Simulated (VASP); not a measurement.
# CO2 (Pna2_1) in VASP: single point with PBEsol

Aim: the single point of CO2 with PBEsol.

All numbers are computed with VASP 6.6.1; they aren't measurements. Logs are shortened: lines on timing, memory, paths and dates and some standing lists are left out, and cuts for length are marked.

## (1) The cell of the first run

It takes space group Pna2_1 (No. 33, orthorhombic). Conventional cell: a = 11.067 Å, b = 3.733 Å, c = 5.557 Å, α = 90.00°, β = 90.00°, γ = 90.00°. Within 1.6 Å of C (site symmetry 1) lie 2 O at 1.17 Å. O (site symmetry 1) has 1 C at 1.17 Å within 1.6 Å. Within 1.6 Å of O (site symmetry 1) lie 1 C at 1.17 Å.

## (2) Single point, PBEsol

Input file INCAR:

```
SYSTEM = CO2
ALGO = Normal
EDIFF = 1E-6
ENCUT = 520
GGA = PS
ISIF = 2
ISMEAR = 0
LASPH = .True.
LCHARG = .False.
LREAL = .False.
LWAVE = .False.
NBANDS = 44
NELM = 80
PREC = Accurate
SIGMA = 0.1
```

Input file KPOINTS:

```
k-points
0
Gamma
  2 6 4
  0 0 0
```

Input file POSCAR:

```
CO2
1.0
   11.0668975380      0.0000000000      0.0000000000
    0.0000000000      3.7334792228      0.0000000000
    0.0000000000      0.0000000000      5.5571059950
C O
4 8
Direct
    0.6275458851      0.0292961146      0.1027299775
    0.3724541149      0.9707038854      0.6027299775
    0.8724541149      0.5292961146      0.6027299775
    0.1275458851      0.4707038854      0.1027299775
    0.5451008668      0.1880266805      0.0268416226
    0.4548991332      0.8119733195      0.5268416226
    0.9548991332      0.6880266805      0.5268416226
    0.0451008668      0.3119733195      0.0268416226
    0.7100735702     -0.1292075763      0.1784273999
    0.2899264298      1.1292075763      0.6784273999
    0.7899264298      0.3707924237      0.6784273999
    0.2100735702      0.6292075763      0.1784273999
```

Potentials or basis: VASP PAW PBE potentials, release 64 (C, O).

Run with:

```console
$ cat potpaw_PBE.64/C/POTCAR potpaw_PBE.64/O/POTCAR > POTCAR
$ mpirun -np 1 vasp_std > vasp.out
```

OUTCAR:

```text
SYSTEM = CO2
   EDIFF = 1E-6
   ENCUT = 520
   GGA = PS
   ISIF = 2
   ISMEAR = 0
   LASPH = .True.
   LREAL = .False.
   NELM = 80
   PREC = Accurate

 ion  position               nearest neighbor table
   1  0.628  0.029  0.103-   9 1.17   5 1.17
   2  0.372  0.971  0.603-  10 1.17   6 1.17
   3  0.872  0.529  0.603-  11 1.17   7 1.17
   4  0.128  0.471  0.103-  12 1.17   8 1.17
   5  0.545  0.188  0.027-   1 1.17
   6  0.455  0.812  0.527-   2 1.17
   7  0.955  0.688  0.527-   3 1.17
   8  0.045  0.312  0.027-   4 1.17
   9  0.710  0.871  0.178-   1 1.17
  10  0.290  0.129  0.678-   2 1.17
  11  0.790  0.371  0.678-   3 1.17
  12  0.210  0.629  0.178-   4 1.17

  LATTYP: Found a simple orthorhombic cell.
 ALAT       =     3.7334792228
 B/A-ratio  =     1.4884523693
 C/A-ratio  =     2.9642317200

  Lattice vectors:

 A1 = (   0.0000000000,   3.7334792228,   0.0000000000)
 A2 = (   0.0000000000,   0.0000000000,   5.5571059950)
 A3 = (  11.0668975380,   0.0000000000,   0.0000000000)

Analysis of symmetry for initial positions (statically):
=====================================================================
 Subroutine PRICEL returns:
 Original cell was already a primitive cell.

 Routine SETGRP: Setting up the symmetry group for a
 simple orthorhombic supercell.

 Subroutine GETGRP returns: Found  4 space group operations
 (whereof  1 operations were pure point group operations)
 out of a pool of  8 trial point group operations.

The static configuration has the point symmetry C_1 .
 The point group associated with its full space group is C_2v.

Analysis of symmetry for dynamics (positions and initial velocities):
=====================================================================
 Subroutine PRICEL returns:
 Original cell was already a primitive cell.

 Routine SETGRP: Setting up the symmetry group for a
 simple orthorhombic supercell.

 Subroutine GETGRP returns: Found  4 space group operations
 (whereof  1 operations were pure point group operations)
 out of a pool of  8 trial point group operations.

The dynamic configuration has the point symmetry C_1 .
 The point group associated with its full space group is C_2v.

[... 123 lines left out ...]
   ISIF   =      2    stress and relaxation
   ISYM   =      2    0-nonsym 1-usesym 2-fastsym
   POTIM  = 0.5000    time-step for ionic-motion
   TEBEG  =    0.0;   TEEND  =   0.0 temperature during run
   PSTRESS=    0.0 pullay stress
   NELECT =      64.0000    total number of electrons
   NUPDOWN=      -1.0000    fix difference up-down
   EMIN   =  10.00;   EMAX   =-10.00  energy-range for DOS
   EFERMI =   0.00;   METHOD = LEGACY
   ISMEAR =     0;   SIGMA  =   0.10  broadening in eV -4-tet -1-fermi 0-gaus
   EFERMI_NEDOS =   21; number of points for ismear=-14 and -15
   IALGO  =     38    algorithm
   IMIX   =      4    mixing-type and parameters
     AMIX     =   0.40;   BMIX     =  1.00
     AMIX_MAG =   1.60;   BMIX_MAG =  1.00
  volume/ion in A,a.u.               =      19.13       129.12
  Fermi-wavevector in a.u.,A,eV,Ry     =   1.069396  2.020866 15.559741  1.143609
  Thomas-Fermi vector in A             =   2.205074
   LORBIT       =      0    0 simple, 1 ext, 2 COOP (PROOUT), +10 PAW based schemes
   GGA     = PS    functional components
   LHFCALC =     F    Hartree Fock is set to
   AEXX    =    0.0000 exact exchange contribution
   IVDW    =     0    specifies the selected vdW correction
   LEPSILON=     F    determine dielectric tensor
   LRPA    =     F    only Hartree local field effects (RPA)
 non-spin polarized calculation
 Gauss-broadening in eV      SIGMA  =   0.10
  energy-cutoff  :      520.00
  volume of cell :      229.61
 maximum number of plane-waves:      6220
 NGX is ok and might be reduce to    84

 number of electron      64.0000013 magnetization

 Free energy of the ion-electron system (eV)
  ---------------------------------------------------
  ext. energy  EPLUGINS =         0.00000000
  ---------------------------------------------------
  free energy    TOTEN  =       -95.23709624 eV

  energy without entropy =      -95.23709624  energy(sigma->0) =      -95.23709624

 E-fermi :  -4.3812     XC(G=0):  -6.6906

 val. band max:       -4.9026201952   @ k =   0.0000   0.0000   0.0000
 cond. band min:       1.7048662685   @ k =   0.0000   0.0000   0.0000
 fundamental gap:      6.6074864637
 Fermi energy:        -4.3812113576

 k-point     1 :       0.0000    0.0000    0.0000
  band No.  band energies     occupation
      1     -25.3369      2.00000
      2     -25.2920      2.00000
      3     -25.2851      2.00000
      4     -25.2410      2.00000
      5     -24.2682      2.00000
      6     -24.2580      2.00000
[... 1117 lines left out ...]
     43       5.3717      0.00000
     44       5.3717      0.00000

------------------------ aborting loop because EDIFF is reached ----------------------------------------

  FORCE on cell =-STRESS in cart. coord.  units (eV):
  Direction    XX          YY          ZZ          XY          YZ          ZX
  --------------------------------------------------------------------------------------
  -------------------------------------------------------------------------------------
  Total        3.9085951      1.3814552      0.5456223      0.0000000      0.0000000      0.0000000
  in kB       27.2736309      9.6396014      3.8072762      0.0000000      0.0000000      0.0000000
  external PRESSURE =      13.5735028 kB  Pullay stress =       0.0000000 kB

 VOLUME and BASIS-vectors are now :
 -----------------------------------------------------------------------------
  energy-cutoff  :      520.00
  volume of cell :      229.61
      direct lattice vectors                 reciprocal lattice vectors
    11.066897538  0.000000000  0.000000000     0.090359561  0.000000000  0.000000000
     0.000000000  3.733479223  0.000000000     0.000000000  0.267846676  0.000000000
     0.000000000  0.000000000  5.557105995     0.000000000  0.000000000  0.179949780

 POSITION                                       TOTAL-FORCE (eV/Angst)
 -----------------------------------------------------------------------------------
      6.94499      0.10938      0.57088        -0.002535     -0.005564      0.000986
      4.12191      3.62410      3.34943         0.002535      0.005564      0.000986
      9.65536      1.97612      3.34943         0.002535     -0.005564      0.000986
      1.41154      1.75736      0.57088        -0.002535      0.005564      0.000986
      6.03258      0.70199      0.14916        -0.592350      0.386230     -0.276956
      5.03432      3.03149      2.92771         0.592350     -0.386230     -0.276956
     10.56777      2.56873      2.92771         0.592350      0.386230     -0.276956
      0.49913      1.16475      0.14916        -0.592350     -0.386230     -0.276956
      7.85831      3.25109      0.99154         0.591348     -0.384061      0.275970
      3.20859      0.48239      3.77009        -0.591348      0.384061      0.275970
      8.74203      1.38435      3.77009        -0.591348     -0.384061      0.275970
      2.32486      2.34913      0.99154         0.591348      0.384061      0.275970
 -----------------------------------------------------------------------------------
    total drift:                                0.000000      0.000000      0.002545

  FREE ENERGIE OF THE ION-ELECTRON SYSTEM (eV)
  ---------------------------------------------------
  free  energy   TOTEN  =       -95.2370962436 eV

  energy  without entropy=      -95.2370962436  energy(sigma->0) =      -95.23709624
```

It took 3.9 min on 1 thread of Intel Xeon (Emerald Rapids), shared host; peak memory 0.4 GiB.

What came out:

```yaml
Free_energy: -95.2371 eV
Pressure: 1.4 GPa
Largest_force: 0.759 eV/Å
Band_gap_on_the_k_mesh: 6.61 eV
```

Forces on the atoms (eV/Å):
```
C   -0.003 -0.006  0.001
C    0.003  0.006  0.001
C    0.003 -0.006  0.001
C   -0.003  0.006  0.001
O   -0.592  0.386 -0.277
O    0.592 -0.386 -0.277
O    0.592  0.386 -0.277
O   -0.592 -0.386 -0.277
O    0.591 -0.384  0.276
O   -0.591  0.384  0.276
O   -0.591 -0.384  0.276
O    0.591  0.384  0.276
```

Levels at points of the mesh, in eV from the valence-band top:
```csv
k point,band 29,band 30,band 31,band 32,band 33,band 34,band 35,band 36
"(0.00, 0.00, 0.00)",-0.30,-0.23,-0.20,0.00,6.61,7.95,7.97,8.00
"(0.50, 0.00, 0.00)",-0.31,-0.31,-0.05,-0.05,7.00,7.00,7.98,7.98
"(0.00, 0.50, 0.00)",-0.20,-0.20,-0.14,-0.14,8.09,8.09,8.51,8.51
"(0.50, 0.50, 0.00)",-0.17,-0.17,-0.15,-0.15,8.09,8.09,8.50,8.50
"(0.00, 0.00, 0.50)",-0.25,-0.25,-0.23,-0.23,7.89,7.89,7.93,7.93
"(0.50, 0.00, 0.50)",-0.24,-0.24,-0.24,-0.24,7.95,7.95,7.95,7.95
"(0.00, 0.50, 0.50)",-0.17,-0.17,-0.03,-0.03,8.20,8.20,8.37,8.37
"(0.50, 0.50, 0.50)",-0.09,-0.09,-0.07,-0.07,8.22,8.22,8.32,8.32
```

Caveat: this functional lacks dispersion, which holds the molecules together, so the pressure and a relaxed volume are unreliable; the PAW data sets were made with another functional, which shifts forces and pressure a little.
